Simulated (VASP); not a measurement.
# TiO2 (I4_1/amd) in VASP: a series of runs

Runs on TiO2. Level: PBE+U. Tasks: single point.

All numbers are computed with VASP 6.6.1; they aren't measurements. Logs are shortened: lines on timing, memory, paths and dates and some standing lists are left out, and cuts for length are marked.

### 1 The cell of the first run

It takes space group I4_1/amd (No. 141, tetragonal). The conventional cell has a = 3.662 Å, b = 3.662 Å, c = 10.628 Å, α = 90.00°, β = 90.00°, γ = 90.00°. Ti (site symmetry -4m2) has 6 O at 1.91 to 2.13 Å within 2.5 Å. O (site symmetry 2mm) has 3 Ti at 1.91 to 2.13 Å and 2 O at 2.43 Å within 2.5 Å.

### 2 Single point, PBE+U

INCAR reads:

```
SYSTEM = TiO2
ALGO = Normal
EDIFF = 1E-6
ENCUT = 600
GGA = PE
GGA_COMPAT = .FALSE.
ISIF = 2
ISMEAR = 0
LASPH = .TRUE.
LCHARG = .FALSE.
LDAU = .TRUE.
LDAUJ = 0 0
LDAUL = 2 -1
LDAUPRINT = 1
LDAUTYPE = 2
LDAUU = 4 0
LMAXMIX = 4
LREAL = .FALSE.
LWAVE = .FALSE.
NBANDS = 33
NELM = 200
PREC = Accurate
SIGMA = 0.05
```

KPOINTS reads:

```
k-points
0
G
  8 8 8
  0 0 0
```

POSCAR reads:

```
TiO2
1.0
   -1.8308501506      1.8308501506      5.3142256471
    1.8308501506     -1.8308501506      5.3142256471
    1.8308501506      1.8308501506     -5.3142256471
Ti O
2 4
Direct
    0.0000000000      0.0000000000      0.0000000000
    0.7500000000      0.2500000000      0.5000000000
    0.2001545068      0.2001545068      0.0000000000
    0.9501545068      0.4501545068      0.5000000000
    0.5498454932      0.0498454932      0.5000000000
    0.7998454932      0.7998454932      0.0000000000
```

Potentials or basis: VASP PAW PBE potentials, release 64 (Ti_sv, O).

Command:

```sh
> cat potpaw_PBE.64/Ti_sv/POTCAR potpaw_PBE.64/O/POTCAR > POTCAR
> mpirun -np 1 vasp_std > vasp.out
```

OUTCAR:

```text
SYSTEM = TiO2
   EDIFF = 1E-6
   ENCUT = 600
   GGA = PE
   ISIF = 2
   ISMEAR = 0
   LASPH = .TRUE.
   LREAL = .FALSE.
   NELM = 200
   PREC = Accurate

 ion  position               nearest neighbor table
   1  0.000  0.000  0.000-   5 1.91   4 1.91   5 1.91   4 1.91   3 2.13   6 2.13
   2  0.750  0.250  0.500-   6 1.91   3 1.91   6 1.91   3 1.91   4 2.13   5 2.13
   3  0.200  0.200  0.000-   2 1.91   2 1.91   1 2.13
   4  0.950  0.450  0.500-   1 1.91   1 1.91   2 2.13
   5  0.550  0.050  0.500-   1 1.91   1 1.91   2 2.13
   6  0.800  0.800  0.000-   2 1.91   2 1.91   1 2.13

  LATTYP: Found a body centered tetragonal cell.
 ALAT       =     3.6617003012
 C/A-ratio  =     2.9026000000

  Lattice vectors:

 A1 = (  -1.8308501506,   1.8308501506,   5.3142256471)
 A2 = (   1.8308501506,  -1.8308501506,   5.3142256471)
 A3 = (   1.8308501506,   1.8308501506,  -5.3142256471)

Analysis of symmetry for initial positions (statically):
=====================================================================
 Subroutine PRICEL returns:
 Original cell was already a primitive cell.

 Routine SETGRP: Setting up the symmetry group for a
 body centered tetragonal supercell.

 Subroutine GETGRP returns: Found 16 space group operations
 (whereof  8 operations were pure point group operations)
 out of a pool of 16 trial point group operations.

The static configuration has the point symmetry D_2d.
 The point group associated with its full space group is D_4h.

Analysis of symmetry for dynamics (positions and initial velocities):
=====================================================================
 Subroutine PRICEL returns:
 Original cell was already a primitive cell.

 Routine SETGRP: Setting up the symmetry group for a
 body centered tetragonal supercell.

 Subroutine GETGRP returns: Found 16 space group operations
 (whereof  8 operations were pure point group operations)
 out of a pool of 16 trial point group operations.

[... 195 lines left out ...]

spin component  2

  0.1175  0.0000  0.0000  0.0000 -0.0000
  0.0000  0.1132 -0.0000  0.0000  0.0000
  0.0000 -0.0000  0.1997 -0.0000 -0.0000
  0.0000  0.0000 -0.0000  0.1132 -0.0000
 -0.0000  0.0000 -0.0000 -0.0000  0.2703

 occupancies and eigenvectors

  o =  0.1132  v =  0.0000  0.9977  0.0000 -0.0673  0.0000  0.0000  0.0000  0.0000  0.0000  0.0000      0.0000  0.0000  0.0000  0.0000  0.0000  0.0000  0.0000  0.0000  0.0000  0.0000
  o =  0.1132  v =  0.0000  0.0000  0.0000  0.0000  0.0000  0.0000  0.9977  0.0000 -0.0673  0.0000      0.0000  0.0000  0.0000  0.0000  0.0000  0.0000  0.0000  0.0000  0.0000  0.0000
  o =  0.1132  v =  0.0000 -0.0673 -0.0000 -0.9977 -0.0000  0.0000  0.0000  0.0000  0.0000  0.0000      0.0000  0.0000  0.0000  0.0000  0.0000  0.0000  0.0000  0.0000  0.0000  0.0000
  o =  0.1132  v =  0.0000  0.0000  0.0000  0.0000  0.0000  0.0000 -0.0673 -0.0000 -0.9977 -0.0000      0.0000  0.0000  0.0000  0.0000  0.0000  0.0000  0.0000  0.0000  0.0000  0.0000
  o =  0.1175  v =  1.0000  0.0000  0.0000  0.0000  0.0000  0.0000  0.0000  0.0000  0.0000  0.0000      0.0000  0.0000  0.0000  0.0000  0.0000  0.0000  0.0000  0.0000  0.0000  0.0000
  o =  0.1175  v =  0.0000  0.0000  0.0000  0.0000  0.0000  1.0000  0.0000  0.0000  0.0000  0.0000      0.0000  0.0000  0.0000  0.0000  0.0000  0.0000  0.0000  0.0000  0.0000  0.0000
  o =  0.1997  v =  0.0000  0.0000  0.0000  0.0000  0.0000  0.0000  0.0000 -1.0000  0.0000  0.0000      0.0000  0.0000  0.0000  0.0000  0.0000  0.0000  0.0000  0.0000  0.0000  0.0000
  o =  0.1997  v =  0.0000  0.0000 -1.0000  0.0000  0.0000  0.0000  0.0000  0.0000  0.0000  0.0000      0.0000  0.0000  0.0000  0.0000  0.0000  0.0000  0.0000  0.0000  0.0000  0.0000
  o =  0.2703  v =  0.0000  0.0000  0.0000  0.0000  0.0000  0.0000 -0.0000  0.0000 -0.0000  1.0000      0.0000  0.0000  0.0000  0.0000  0.0000  0.0000  0.0000  0.0000  0.0000  0.0000
  o =  0.2703  v =  0.0000 -0.0000  0.0000 -0.0000  1.0000  0.0000  0.0000  0.0000  0.0000  0.0000      0.0000  0.0000  0.0000  0.0000  0.0000  0.0000  0.0000  0.0000  0.0000  0.0000

 number of electron      47.9999996 magnetization

 Free energy of the ion-electron system (eV)
  ---------------------------------------------------
  ext. energy  EPLUGINS =         0.00000000
  ---------------------------------------------------
  free energy    TOTEN  =       -48.14273756 eV

  energy without entropy =      -48.14273756  energy(sigma->0) =      -48.14273756

 E-fermi :   3.5759     XC(G=0): -10.5038

 val. band max:        3.2820945390   @ k =  -0.2500   0.2500   0.0000
 cond. band min:       6.2188336411   @ k =   0.0000   0.0000   0.0000
 fundamental gap:      2.9367391020
 Fermi energy:         3.5759498021

 k-point     1 :       0.0000    0.0000    0.0000
  band No.  band energies     occupation
      1     -54.1026      2.00000
      2     -54.0748      2.00000
      3     -30.4484      2.00000
      4     -30.2519      2.00000
      5     -30.2519      2.00000
      6     -30.2209      2.00000
[... 853 lines left out ...]
     32       9.1701      0.00000
     33      10.0805      0.00000

 [... further k-points ...]

------------------------ aborting loop because EDIFF is reached ----------------------------------------

  FORCE on cell =-STRESS in cart. coord.  units (eV):
  Direction    XX          YY          ZZ          XY          YZ          ZX
  --------------------------------------------------------------------------------------
  -------------------------------------------------------------------------------------
  Total        6.1184791      6.1184791     -2.4329720      0.0000000      0.0000000      0.0000000
  in kB      137.5778391    137.5778391    -54.7068999      0.0000000      0.0000000      0.0000000
  external PRESSURE =      73.4829261 kB  Pullay stress =       0.0000000 kB

 VOLUME and BASIS-vectors are now :
 -----------------------------------------------------------------------------
  energy-cutoff  :      600.00
  volume of cell :       71.25
      direct lattice vectors                 reciprocal lattice vectors
    -1.830850151  1.830850151  5.314225647     0.000000000  0.273097173  0.094087085
     1.830850151 -1.830850151  5.314225647     0.273097173  0.000000000  0.094087085
     1.830850151  1.830850151 -5.314225647     0.273097173  0.273097173  0.000000000

 POSITION                                       TOTAL-FORCE (eV/Angst)
 -----------------------------------------------------------------------------------
      0.00000      0.00000      0.00000         0.000000      0.000000      0.000000
      0.00000      1.83085      2.65711         0.000000      0.000000     -0.000000
      0.00000      0.00000      2.12733        -0.000000      0.000000     -0.423013
      0.00000      1.83085      4.78445         0.000000     -0.000000     -0.423013
      0.00000      1.83085      0.52978         0.000000     -0.000000      0.423013
      0.00000      0.00000      8.50112        -0.000000      0.000000      0.423013
 -----------------------------------------------------------------------------------
    total drift:                               -0.000000     -0.000000      0.000000

  FREE ENERGIE OF THE ION-ELECTRON SYSTEM (eV)
  ---------------------------------------------------
  free  energy   TOTEN  =       -48.1427375631 eV

  energy  without entropy=      -48.1427375631  energy(sigma->0) =      -48.14273756
```

stdout:

```text
POSCAR found type information on POSCAR TiO
 POSCAR found :  2 types and       6 ions
 scaLAPACK will be used
 LDA part: xc-table for (Slater+PW92), standard interpolation
 POSCAR, INCAR and KPOINTS ok, starting setup
 FFT: planning ... GRIDC
 FFT: planning ... GRID_SOFT
 FFT: planning ... GRID
 WAVECAR not read
 entering main loop
```

Run time: 7.6 min. Hardware: 1 thread of Oxide Virtual Turin-like, shared host; peak memory 0.36 GiB.

Results:

- Free energy: -48.1427 eV
- Pressure: 7.3 GPa
- Largest force: 0.423 eV/Å
- Band gap on the k mesh: 2.94 eV (least direct gap 3.26 eV)

Forces in eV/Å, atoms in the order of the input:
```
Ti   0.000  0.000  0.000
Ti   0.000  0.000  0.000
O    0.000  0.000 -0.423
O    0.000  0.000 -0.423
O    0.000  0.000  0.423
O    0.000  0.000  0.423
```

Levels at points of the mesh, in eV from the valence-band top:
```csv
k point,band 21,band 22,band 23,band 24,band 25,band 26,band 27,band 28
"(0.00, 0.00, 0.00)",-1.15,-1.03,-0.36,-0.36,2.94,3.36,4.58,4.95
"(0.50, 0.00, 0.00)",-1.72,-1.10,-0.81,-0.74,3.85,3.86,4.08,4.34
"(0.50, 0.50, 0.00)",-1.87,-1.87,-0.16,-0.16,3.46,3.46,3.97,3.97
"(0.50, 0.50, 0.50)",-1.34,-1.34,-0.18,-0.18,3.14,3.14,4.67,4.67
```

Eigenvalues of the final occupation matrices:
```
    site  spin  trace               eigenvalues
site 1 d     1   0.81  0.11 0.11 0.12 0.20 0.27
site 1 d     2   0.81  0.11 0.11 0.12 0.20 0.27
site 2 d     1   0.81  0.11 0.11 0.12 0.20 0.27
site 2 d     2   0.81  0.11 0.11 0.12 0.20 0.27
```

Caveat: the cell differs from its parent crystal (atoms shifted along a free coordinate, c/a of the conventional cell at fixed volume 2.9026); the stress differs along the axes, from -5 to 14 GPa. A k mesh can miss the band edges.

### 3 Single point, PBE+U

INCAR reads:

```
PREC = Accurate
ENCUT = 600
EDIFF = 1E-6
ISMEAR = 0
SIGMA = 0.05
LREAL = F
LASPH = T
NELM = 200
ALGO = Normal
ISIF = 2
LWAVE = F
LCHARG = F
LMAXMIX = 4
LDAU = T
LDAUTYPE = 2
LDAUL = 2 -1
LDAUU = 4 0
LDAUJ = 0 0
LDAUPRINT = 1
GGA = PE
NBANDS = 33
GGA_COMPAT = F
```

KPOINTS reads:

```
Automatic mesh
0
Gamma
  8 8 8
```

POSCAR reads:

```
TiO2
1.0
   -1.8308501506      1.8308501506      5.3142256471
    1.8308501506     -1.8308501506      5.3142256471
    1.8308501506      1.8308501506     -5.3142256471
Ti O
2 4
Direct
    0.0000000000      0.0000000000      0.0000000000
    0.7500000000      0.2500000000      0.5000000000
    0.2103819804      0.2103819804      0.0000000000
    0.9603819804      0.4603819804      0.5000000000
    0.5396180196      0.0396180196      0.5000000000
    0.7896180196      0.7896180196      0.0000000000
```

Potentials or basis: VASP PAW PBE potentials, release 64 (Ti_sv, O).

Command:

```sh
> cat potpaw_PBE.64/Ti_sv/POTCAR potpaw_PBE.64/O/POTCAR > POTCAR
> mpirun -np 1 vasp_std > vasp.out
```

It took 7 min on 1 thread of Oxide Virtual Turin-like, shared host; peak memory 0.36 GiB.

It converged, with:

```
Free energy            : -47.7067 eV
Pressure               : 8.7 GPa
Largest force          : 1.494 eV/Å
Band gap on the k mesh : 2.64 eV (least direct gap 3.05 eV)
```

Forces on the atoms (eV/Å):
```
Ti   0.000  0.000  0.000
Ti   0.000  0.000  0.000
O    0.000  0.000 -1.494
O    0.000  0.000 -1.494
O    0.000  0.000  1.494
O    0.000  0.000  1.494
```

Stress tensor (GPa, compression positive):
```
 19.05   0.00   0.00
  0.00  19.05   0.00
  0.00   0.00 -11.89
```

Levels at points of the mesh, in eV from the valence-band top:
| k point | band 22 | band 23 | band 24 | band 25 | band 26 | band 27 |
| --- | --- | --- | --- | --- | --- | --- |
| (0.00, 0.00, 0.00) | -1.22 | -0.63 | -0.63 | 2.64 | 3.05 | 4.26 |
| (0.50, 0.00, 0.00) | -1.48 | -1.08 | -0.99 | 3.63 | 3.80 | 3.81 |
| (0.50, 0.50, 0.00) | -2.38 | -0.01 | -0.01 | 3.39 | 3.39 | 3.95 |
| (0.50, 0.50, 0.50) | -1.54 | -0.44 | -0.44 | 2.84 | 2.84 | 4.24 |

Eigenvalues of the final occupation matrices:
```
    site  spin  trace               eigenvalues
site 1 d     1   0.82  0.11 0.11 0.13 0.18 0.29
site 1 d     2   0.82  0.11 0.11 0.13 0.18 0.29
site 2 d     1   0.82  0.11 0.11 0.13 0.18 0.29
site 2 d     2   0.82  0.11 0.11 0.13 0.18 0.29
```

Caveat: the cell differs from its parent crystal (atoms shifted along a free coordinate, c/a of the conventional cell at fixed volume 2.9026); the stress differs along the axes, from -12 to 19 GPa; forces of over 1 eV/Å act on the atoms, so gaps and moduli don't describe the material at rest. A k mesh can miss the band edges.

### 4 Single point, PBE+U (11.88 Å³/atom, c/a of the conventional cell at fixed volume 3.0733)

INCAR reads:

```
SYSTEM = TiO2
ALGO = Normal
EDIFF = 1E-6
ENCUT = 600
GGA = PE
GGA_COMPAT = .False.
ISIF = 2
ISMEAR = 0
LASPH = .True.
LCHARG = .False.
LDAU = .True.
LDAUJ = 0 0
LDAUL = 2 -1
LDAUPRINT = 1
LDAUTYPE = 2
LDAUU = 4 0
LMAXMIX = 4
LREAL = .False.
LWAVE = .False.
NBANDS = 33
NELM = 200
PREC = Accurate
SIGMA = 0.05
```

KPOINTS reads:

```
k-points
0
Gamma
  8 8 8
  0 0 0
```

POSCAR reads:

```
TiO2
1.0
   -1.7963055501      1.7963055501      5.5205858472
    1.7963055501     -1.7963055501      5.5205858472
    1.7963055501      1.7963055501     -5.5205858472
Ti O
2 4
Direct
    0.0000000000      0.0000000000      0.0000000000
    0.7500000000      0.2500000000      0.5000000000
    0.2052682436      0.2052682436      0.0000000000
    0.9552682436      0.4552682436      0.5000000000
    0.5447317564      0.0447317564      0.5000000000
    0.7947317564      0.7947317564      0.0000000000
```

Command:

```sh
> cat potpaw_PBE.64/Ti_sv/POTCAR potpaw_PBE.64/O/POTCAR > POTCAR
> mpirun -np 1 vasp_std > vasp.out
```

It took 9.7 min on 1 thread of Oxide Virtual Turin-like, shared host; peak memory 0.39 GiB.

The run converged. Its results:

* Free energy: -47.4907 eV
* Pressure: 12.2 GPa
* Largest force: 1.415 eV/Å
* Band gap on the k mesh: 2.92 eV (least direct gap 3.06 eV)

Forces on the atoms (eV/Å):
```
Ti   0.000  0.000  0.000
Ti   0.000  0.000  0.000
O    0.000  0.000 -1.415
O    0.000  0.000 -1.415
O    0.000  0.000  1.415
O    0.000  0.000  1.415
```

Stress tensor (GPa, compression positive):
```
23.00  0.00  0.00
 0.00 23.00  0.00
 0.00  0.00 -9.45
```

Levels at points of the mesh, in eV from the valence-band top:
```csv
k point,band 20,band 21,band 22,band 23,band 24,band 25,band 26,band 27,band 28,band 29
"(0.00, 0.00, 0.00)",-1.50,-1.50,-1.23,-0.56,-0.56,2.92,3.24,4.30,4.92,4.92
"(0.50, 0.00, 0.00)",-1.92,-1.66,-1.50,-0.94,-0.92,3.73,3.82,4.23,4.40,4.84
"(0.50, 0.50, 0.00)",-2.32,-2.16,-2.16,-0.08,-0.08,3.35,3.35,3.93,3.93,5.22
"(0.50, 0.50, 0.50)",-1.70,-1.47,-1.47,-0.45,-0.45,3.07,3.07,4.76,4.76,4.80
```

Eigenvalues of the final occupation matrices:
```tsv
site	spin	trace	eigenvalues
site 1 d	1	0.84	0.12 0.12 0.13 0.17 0.29
site 1 d	2	0.84	0.12 0.12 0.13 0.17 0.29
site 2 d	1	0.84	0.12 0.12 0.13 0.17 0.29
site 2 d	2	0.84	0.12 0.12 0.13 0.17 0.29
```

Caveat: the cell differs from its parent crystal (c/a of the conventional cell at fixed volume 3.0733); the stress differs along the axes, from -9 to 23 GPa; forces of over 1 eV/Å act on the atoms, so gaps and moduli don't describe the material at rest. A k mesh can miss the band edges.

[end of part 1 of 2]
